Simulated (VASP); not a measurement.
Set up this calculation in VASP 6.6.1, as the native input.

```yaml
Task: single point
Functional: PBE
Potentials_or_basis: VASP PAW PBE potentials, release 64 (C)
Cutoff: 520 eV
k_mesh: 15 × 15 × 1
Occupations: gaussian, width 0.05 eV
Spin: no spin polarisation
Dipole_correction: yes
Further_INCAR_settings: ALGO = Normal; EDIFF = 1e-06; NBANDS = 11; NELMDL = -8
```

The structure of C lies in POSCAR:

```
C
1.0
    2.4599999981      0.0000000000      0.0000000000
    1.2299999990      2.1304224917      0.0000000000
    0.0000000000      0.0000000000     23.8356666764
C
2
Direct
    0.0000000000      0.0000000000      0.4202874359
    0.6666666667      0.6666666667      0.4202876127
```

The input as run:

INCAR

```
SYSTEM = C
PREC = Accurate
ENCUT = 520
EDIFF = 1E-6
ISMEAR = 0
SIGMA = 0.05
LREAL = .FALSE.
LASPH = .TRUE.
NELM = 120
ALGO = Normal
ISIF = 2
LWAVE = .FALSE.
LCHARG = .TRUE.
LDIPOL = .TRUE.
IDIPOL = 3
DIPOL = 0.5 0.5 0.420
GGA = PE
LELF = .TRUE.
LVHAR = .TRUE.
LVACPOTAV = .TRUE.
NBANDS = 11
GGA_COMPAT = .FALSE.
NELMDL = -8
```

KPOINTS

```
Automatic mesh
0
G
  15 15 1
  0 0 0
```

Potentials or basis: VASP PAW PBE potentials, release 64 (C).

Launch:

```console
$ cat potpaw_PBE.64/C/POTCAR > POTCAR
$ mpirun -np 1 vasp_std > vasp.out
```

Results of the run:

* Band gap on the k mesh: zero (filled and empty bands touch)

Run time: 62 s on 1 thread of Intel(R) Xeon(R) Processor (Emerald Rapids), on a shared host, peak memory 0.22 GiB.
